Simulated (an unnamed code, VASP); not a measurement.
# Ca: VASP beside the unnamed code

```
Ca
1.0
    -2.19041    2.19041    2.19041
     2.19041   -2.19041    2.19041
     2.19041    2.19041   -2.19041
Ca
1
Direct
  0.00000 0.00000 0.00000
```

Alike in both runs: functional PBE; k mesh 13 × 13 × 13; occupations fermi-dirac, width 0.08 eV; no spin polarisation.

The unnamed code relaxed the structure, and its values are those at the end. VASP's run is a single point on that final structure, the one shown.

```csv
,VASP,unnamed code
version,VASP 6.6.1,unnamed code
potentials or method,"VASP PAW PBE potentials, release 64 (Ca_sv)","PAW with the unnamed code's default frozen-core files, scalar-relativistic"
plane-wave cutoff (eV),520,420
valence electrons in the cell,10,10
```

VASP gave:

* pressure (GPa): 0.1

Problem. What did the unnamed code give for the same quantities?

Solution. Pressure (GPa): 0.0.
